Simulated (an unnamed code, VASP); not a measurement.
Ag in VASP and in the unnamed code

```xyz
1
Lattice="0.0000 2.0431 1.9409 2.0431 0.0000 1.9409 2.0431 2.0431 0.0000" Properties=species:S:1:pos:R:3 pbc="T T T"
Ag    0.0000    0.0000    0.0000
```

Change from the starting cell: strain +0.000 along x and y, -0.050 along z, atoms carried along.

Alike in both runs: task single point; functional r2SCAN; k mesh 20 × 20 × 20; occupations gaussian, width 0.15 eV; no spin polarisation.

|  | VASP | unnamed code |
| --- | --- | --- |
| version | VASP 6.6.1 | unnamed code |
| potentials or method | VASP PAW PBE potentials, release 64 (Ag) | scalar-relativistic, plane waves, PAW |
| plane-wave cutoff (eV) | 520 | 500 |
| valence electrons in the cell | 11 | 19 |

|  | VASP | unnamed code | unnamed code less VASP |
| --- | --- | --- | --- |
| gap on the k mesh at the Fermi level (eV) | none | none | - |
| pressure (GPa) | 8.4 | 8.1 | -0.27 |
| traceless stress, the component that is largest in VASP (GPa) | 1.38 | 1.36 | -0.023 |

VASP's potentials were made for PBE, not for r2SCAN. A gap of «none» marks a metal or a gap that the smearing closes. With one functional, cell and mesh, what is left measures potentials, basis and numerics. VASP's potentials hold 11 valence electrons a cell and the unnamed code's 19, so a difference there can come from the potentials and not from the codes.

Cost of the runs:

|  | VASP | unnamed code |
| --- | --- | --- |
| wall time | not given | 16 s |
| run on | 1 core | 1 thread |
| processor | Intel Xeon 6975P-C (Granite Rapids) | AMD EPYC 7R43 (Zen 3) |
| launch command | `mpirun -np 1 vasp_std > vasp.out` | `dft run input.yaml --threads 1 --pin off --max-ram 2560MiB --backend cpu --events-out ev --progress --plain --runs-dir out` |

Each time is that of a single run on a host shared with other jobs, which can slow it. A run may also have computed things that aren't shown. The unnamed code was a development build. These times show the scale of the cost.
